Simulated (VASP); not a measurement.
# BAs (F-43m) in VASP: further runs

BAs is run at these levels: r2SCAN; tasks: single point, relaxation of cell and atoms.

Everything below comes from runs of VASP 6.6.1. Logs are shortened: lines on timing, memory, paths and dates and some standing lists are left out, and cuts for length are marked.

## 1. The cell of the first run

It takes space group F-43m (No. 216, cubic). The conventional cell has a = 4.782 Å, b = 4.782 Å, c = 4.782 Å, α = 90.00°, β = 90.00°, γ = 90.00°. B (site symmetry -43m) has 4 As at 2.07 Å within 2.7 Å. As (site symmetry -43m) has 4 B at 2.07 Å within 2.7 Å.

## 2. Single point, r2SCAN

The input, POSCAR:

```
BAs
1.0
    0.0000000000      2.3912388131      2.3912388131
    2.3912388131      0.0000000000      2.3912388131
    2.3912388131      2.3912388131      0.0000000000
B As
1 1
Direct
    0.0000000000      0.0000000000      0.0000000000
    0.2500000000      0.2500000000      0.2500000000
```

The input, INCAR.step1:

```
PREC = Accurate
ENCUT = 550
ISMEAR = 0
SIGMA = 0.02
LREAL = F
LASPH = T
NELM = 120
NBANDS = 11
GGA = PE
ALGO = Normal
EDIFF = 1E-5
LWAVE = T
LCHARG = F
GGA_COMPAT = F
```

The input, INCAR.step2:

```
PREC = Accurate
ENCUT = 550
EDIFF = 1E-6
ISMEAR = 0
SIGMA = 0.02
LREAL = F
LASPH = T
NELM = 120
ALGO = Normal
ISIF = 2
LWAVE = F
LCHARG = T
METAGGA = R2SCAN
LMIXTAU = T
LELF = T
LVHAR = T
NBANDS = 11
ISTART = 1
GGA_COMPAT = F
```

The input, KPOINTS:

```
regular mesh
0
Gamma
  10 10 10
```

Potentials or basis: VASP PAW PBE potentials, release 64 (B, As).

Command:

```bash
> cat potpaw_PBE.64/B/POTCAR potpaw_PBE.64/As/POTCAR > POTCAR
> cp INCAR.step1 INCAR
> mpirun -np 1 vasp_std > vasp.out
> cp INCAR.step2 INCAR
> mpirun -np 1 vasp_std > vasp.out
```

OUTCAR:

```text
PREC = Accurate
   ENCUT = 550
   EDIFF = 1E-6
   ISMEAR = 0
   LREAL = F
   LASPH = T
   NELM = 120
   ISIF = 2
   METAGGA = R2SCAN
   ISTART = 1

 ion  position               nearest neighbor table
   1  0.000  0.000  0.000-   2 2.07   2 2.07   2 2.07   2 2.07
   2  0.250  0.250  0.250-   1 2.07   1 2.07   1 2.07   1 2.07

  LATTYP: Found a face centered cubic cell.
 ALAT       =     4.7824776262

  Lattice vectors:

 A1 = (   0.0000000000,   2.3912388131,   2.3912388131)
 A2 = (   2.3912388131,   0.0000000000,   2.3912388131)
 A3 = (   2.3912388131,   2.3912388131,   0.0000000000)

Analysis of symmetry for initial positions (statically):
=====================================================================
 Subroutine PRICEL returns:
 Original cell was already a primitive cell.

 Routine SETGRP: Setting up the symmetry group for a
 face centered cubic supercell.

 Subroutine GETGRP returns: Found 24 space group operations
 (whereof 24 operations were pure point group operations)
 out of a pool of 48 trial point group operations.

The static configuration has the point symmetry T_d .

Analysis of symmetry for dynamics (positions and initial velocities):
=====================================================================
 Subroutine PRICEL returns:
 Original cell was already a primitive cell.

 Routine SETGRP: Setting up the symmetry group for a
 face centered cubic supercell.

 Subroutine GETGRP returns: Found 24 space group operations
 (whereof 24 operations were pure point group operations)
 out of a pool of 48 trial point group operations.

The dynamic configuration has the point symmetry T_d .

 Subroutine INISYM returns: Found 24 space group operations
 (whereof 24 operations are pure point group operations),
 and found     1 'primitive' translations

----------------------------------------------------------------------------------------

                                     Primitive cell

  volume of cell :      27.3463

  direct lattice vectors                    reciprocal lattice vectors
     0.000000000  2.391238813  2.391238813    -0.209096639  0.209096639  0.209096639
     2.391238813  0.000000000  2.391238813     0.209096639 -0.209096639  0.209096639
     2.391238813  2.391238813  0.000000000     0.209096639  0.209096639 -0.209096639

  length of vectors
     3.381722360  3.381722360  3.381722360     0.362166003  0.362166003  0.362166003

  position of ions in fractional coordinates (direct lattice)
     0.000000000  0.000000000  0.000000000
     0.250000000  0.250000000  0.250000000

  ion indices of the primitive-cell ions
   primitive index   ion index
                 1           1
                 2           2

----------------------------------------------------------------------------------------

 KPOINTS: regular mesh

Automatic generation of k-mesh.
 Grid dimensions read from file:
 generate k-points for:   10   10   10

 Generating k-lattice:

  Cartesian coordinates                     Fractional coordinates (reciprocal lattice)
    -0.020909664  0.020909664  0.020909664     0.100000000  0.000000000  0.000000000
     0.020909664 -0.020909664  0.020909664     0.000000000  0.100000000  0.000000000
     0.020909664  0.020909664 -0.020909664     0.000000000  0.000000000  0.100000000

  Length of vectors
     0.036216600  0.036216600  0.036216600

  Shift w.r.t. Gamma in fractional coordinates (k-lattice)
     0.000000000  0.000000000  0.000000000

 Subroutine IBZKPT returns following result:
 ===========================================

 Found     47 irreducible k-points:

 Following reciprocal coordinates:
            Coordinates               Weight
  0.000000  0.000000  0.000000      1.000000
  0.100000  0.000000  0.000000      8.000000
  0.200000  0.000000  0.000000      8.000000
  0.300000  0.000000  0.000000      8.000000
  0.400000  0.000000  0.000000      8.000000
  0.500000  0.000000  0.000000      4.000000
[... 16 lines left out ...]
  0.300000  0.300000  0.000000      6.000000
  0.400000  0.300000  0.000000     24.000000
 [... further k-points ...]
   k-points           NKPTS =     47   k-points in BZ     NKDIM =     47   number of bands    NBANDS=     11
   number of dos      NEDOS =    301   number of ions     NIONS =      2
   total plane-waves  NPLWV =  21952
   dimension x,y,z NGX =    28 NGY =   28 NGZ =   28
   dimension x,y,z NGXF=    56 NGYF=   56 NGZF=   56
   ions per type =               1   1
   NGX,Y,Z   is equivalent  to a cutoff of  13.76, 13.76, 13.76 a.u.
   NGXF,Y,Z  is equivalent  to a cutoff of  27.53, 27.53, 27.53 a.u.
 SYSTEM =  unknown system
   PREC   = accura    normal or accurate (medium, high low for compatibility)
   ISTART =      1    job   : 0-new  1-cont  2-samecut
   ICHARG =      0    charge: 1-file 2-atom 10-const
   ISPIN  =      1    spin polarized calculation?
   LNONCOLLINEAR =      F non collinear calculations
   LSORBIT =      F    spin-orbit coupling
   LASPH  =      T    aspherical Exc in radial PAW
   ENCUT  =  550.0 eV  40.42 Ry    6.36 a.u.   6.47  6.47  6.47*2*pi/ulx,y,z
   NELM   =    120;   NELMIN=  2; NELMDL=  0     # of ELM steps
   EDIFF  = 0.1E-05   stopping-criterion for ELM
   LREAL  =      F    real-space projection
   EDIFFG = 0.1E-04   stopping-criterion for IOM
   NSW    =      0    number of steps for IOM
   IBRION =     -1    ionic relax: 0-MD 1-quasi-New 2-CG
   NFREE  =      0    steps in history (QN), initial steepest desc. (CG)
   ISIF   =      2    stress and relaxation
   ISYM   =      2    0-nonsym 1-usesym 2-fastsym
   POTIM  = 0.5000    time-step for ionic-motion
   TEBEG  =    0.0;   TEEND  =   0.0 temperature during run
   PSTRESS=    0.0 pullay stress
   NELECT =       8.0000    total number of electrons
   NUPDOWN=      -1.0000    fix difference up-down
   EMIN   =  10.00;   EMAX   =-10.00  energy-range for DOS
   EFERMI =   0.00;   METHOD = LEGACY
   ISMEAR =     0;   SIGMA  =   0.02  broadening in eV -4-tet -1-fermi 0-gaus
   EFERMI_NEDOS =   21; number of points for ismear=-14 and -15
   IALGO  =     38    algorithm
   IMIX   =      4    mixing-type and parameters
     AMIX     =   0.40;   BMIX     =  1.00
     AMIX_MAG =   1.60;   BMIX_MAG =  1.00
  volume/ion in A,a.u.               =      13.67        92.27
  Fermi-wavevector in a.u.,A,eV,Ry     =   1.086772  2.053702 16.069487  1.181074
  Thomas-Fermi vector in A             =   2.222917
   LORBIT       =      0    0 simple, 1 ext, 2 COOP (PROOUT), +10 PAW based schemes
   METAGGA = R2SCAN    functional components
   LHFCALC =     F    Hartree Fock is set to
   AEXX    =    0.0000 exact exchange contribution
   IVDW    =     0    specifies the selected vdW correction
   LEPSILON=     F    determine dielectric tensor
   LRPA    =     F    only Hartree local field effects (RPA)
 non-spin polarized calculation
 Gauss-broadening in eV      SIGMA  =   0.02
  energy-cutoff  :      550.00
  volume of cell :       27.35
 maximum number of plane-waves:       821
 NGX is ok and might be reduce to    28

 number of electron       8.0000000 magnetization

 Free energy of the ion-electron system (eV)
  ---------------------------------------------------
  ext. energy  EPLUGINS =         0.00000000
  ---------------------------------------------------
  free energy    TOTEN  =       -22.25665023 eV

  energy without entropy =      -22.25665023  energy(sigma->0) =      -22.25665023

 E-fermi :   6.0940     XC(G=0): -11.1177

 val. band max:        5.9850816421   @ k =   0.0000   0.0000   0.0000
 cond. band min:       7.3591500971   @ k =   0.4000   0.4000   0.0000
 fundamental gap:      1.3740684550
 Fermi energy:         6.0939787541

 k-point     1 :       0.0000    0.0000    0.0000
  band No.  band energies     occupation
      1     -10.1403      2.00000
      2       5.9851      2.00000
      3       5.9851      2.00000
      4       5.9851      2.00000
      5       9.4266      0.00000
      6       9.4266      0.00000
      7       9.4266      0.00000
      8      11.0916      0.00000
      9      16.3452      0.00000
     10      19.4123      0.00000
     11      19.4123      0.00000

 k-point     2 :       0.1000    0.0000    0.0000
  band No.  band energies     occupation
      1      -9.9683      2.00000
      2       4.5175      2.00000
      3       5.6646      2.00000
      4       5.6646      2.00000
      5       9.6535      0.00000
      6       9.8493      0.00000
      7       9.8493      0.00000
      8      11.9754      0.00000
      9      16.9978      0.00000
     10      18.3981      0.00000
     11      18.3981      0.00000

 k-point     3 :       0.2000    0.0000    0.0000
  band No.  band energies     occupation
      1      -9.4611      2.00000
      2       2.0378      2.00000
      3       5.0551      2.00000
      4       5.0551      2.00000
      5       9.4691      0.00000
      6      10.6130      0.00000
      7      10.6130      0.00000
      8      13.7168      0.00000
      9      17.6744      0.00000
     10      17.6744      0.00000
     11      17.9942      0.00000

 k-point     4 :       0.3000    0.0000    0.0000
  band No.  band energies     occupation
      1      -8.6564      2.00000
      2      -0.3627      2.00000
      3       4.5164      2.00000
      4       4.5164      2.00000
      5       9.1939      0.00000
      6      11.0446      0.00000
      7      11.0446      0.00000
      8      15.1037      0.00000
      9      18.0852      0.00000
     10      18.1615      0.00000
     11      18.1615      0.00000
[... 239 lines left out ...]
 k-point    22 :      -0.2000    0.2000    0.0000
  band No.  band energies     occupation
      1      -8.3794      2.00000
      2       0.2272      2.00000
      3       1.7265      2.00000
      4       4.6116      2.00000
      5      10.2316      0.00000
      6      11.3831      0.00000
      7      12.3764      0.00000
      8      13.5264      0.00000
      9      16.3562      0.00000
     10      19.3867      0.00000
     11      21.0592      0.00000

 k-point    23 :       0.3000    0.3000    0.0000
  band No.  band energies     occupation
      1      -8.1296      2.00000
      2       0.4813      2.00000
      3       2.6252      2.00000
      4       2.6252      2.00000
      5       7.5751      0.00000
      6       9.9711      0.00000
      7      14.9527      0.00000
      8      14.9527      0.00000
      9      17.7539      0.00000
     10      21.6747      0.00000
     11      21.9633      0.00000

 k-point    24 :       0.4000    0.3000    0.0000
  band No.  band energies     occupation
      1      -7.3622      2.00000
      2      -0.8352      2.00000
      3       1.8158      2.00000
      4       2.3130      2.00000
      5       7.8933      0.00000
      6       9.6941      0.00000
      7      15.3759      0.00000
      8      15.6073      0.00000
      9      18.9081      0.00000
     10      22.5464      0.00000
     11      22.7146      0.00000

 [... further k-points ...]
[... 5 lines left out ...]
  --------------------------------------------------------------------------------------
  -------------------------------------------------------------------------------------
  Total        0.0622340      0.0622340      0.0622340      0.0000000      0.0000000      0.0000000
  in kB        3.6461922      3.6461922      3.6461922      0.0000000      0.0000000      0.0000000
  external PRESSURE =       3.6461922 kB  Pullay stress =       0.0000000 kB

 VOLUME and BASIS-vectors are now :
 -----------------------------------------------------------------------------
  energy-cutoff  :      550.00
  volume of cell :       27.35
      direct lattice vectors                 reciprocal lattice vectors
     0.000000000  2.391238813  2.391238813    -0.209096639  0.209096639  0.209096639
     2.391238813  0.000000000  2.391238813     0.209096639 -0.209096639  0.209096639
     2.391238813  2.391238813  0.000000000     0.209096639  0.209096639 -0.209096639

 POSITION                                       TOTAL-FORCE (eV/Angst)
 -----------------------------------------------------------------------------------
      0.00000      0.00000      0.00000        -0.000000      0.000000     -0.000000
      1.19562      1.19562      1.19562         0.000000     -0.000000      0.000000
 -----------------------------------------------------------------------------------
    total drift:                               -0.000000     -0.000000     -0.000000

  FREE ENERGIE OF THE ION-ELECTRON SYSTEM (eV)
  ---------------------------------------------------
  free  energy   TOTEN  =       -22.2566502272 eV

  energy  without entropy=      -22.2566502272  energy(sigma->0) =      -22.25665023
```

Run time: 86 s. Hardware: 1 thread of Intel Xeon 8481C, shared host; peak memory 0.17 GiB.

Results:

- Free energy: -22.2567 eV
- Pressure: 0.4 GPa
- Band gap on the k mesh: 1.37 eV (least direct gap 3.44 eV)

Caveat: the PAW data sets were made with another functional, which shifts forces and pressure a little. A k mesh can miss the band edges.

(Part 1 of 2 ends here.)
